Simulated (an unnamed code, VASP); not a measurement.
## One calculation of Ga3N4, two programs

```
Ga N
1.0
    -2.21014    2.21014    4.37461
     2.21014   -2.21014    4.37461
     2.21014    2.21014   -4.37461
Ga N
3 4
Direct
  0.25000 0.75000 0.50000
  0.50000 0.50000 0.00000
  0.75000 0.25000 0.50000
  0.00000 0.50000 0.50000
  0.24412 0.24412 0.00000
  0.50000 0.00000 0.50000
  0.75588 0.75588 0.00000
```

Change from the starting cell: species swapped into the Ti3O4 type (I4/mmm, No. 139).

Alike in both runs: task single point; functional PBE; k mesh 6 × 6 × 6; occupations gaussian, width 0.1 eV; no spin polarisation.

|  | VASP | unnamed code |
| --- | --- | --- |
| version | VASP 6.6.1 | unnamed code |
| potentials or method | VASP PAW PBE potentials, release 64 (Ga_d, N) | scalar-relativistic, plane waves, PAW |
| plane-wave cutoff (eV) | 600 | 420 |
| valence electrons in the cell | 59 | 59 |

|  | VASP | unnamed code | unnamed code less VASP |
| --- | --- | --- | --- |
| gap on the k mesh at the Fermi level (eV) | none | none | - |
| pressure (GPa) | -19.1 | -19.3 | -0.21 |
| traceless stress, the component that is largest in VASP (GPa) | -0.59 | -0.60 | -0.014 |
| rms of the force components (eV/Å) | 0.482 | 0.487 | +0.0053 |

Atom by atom the forces differ by 0.005 eV/Å (rms over components). A gap of «none» marks a metal or a gap that the smearing closes.

Time and hardware:

- unnamed code: 3.6 s of wall time on 1 thread of an Intel Xeon Platinum 8581C (Emerald Rapids), started by `dft run input.yaml --threads 1 --pin off --max-ram 2560MiB --backend cpu --events-out ev --progress --plain --runs-dir out`.

Each run was timed once on a host shared with other jobs, which can slow it. A time includes anything else that the run computed. The unnamed code was a development build.
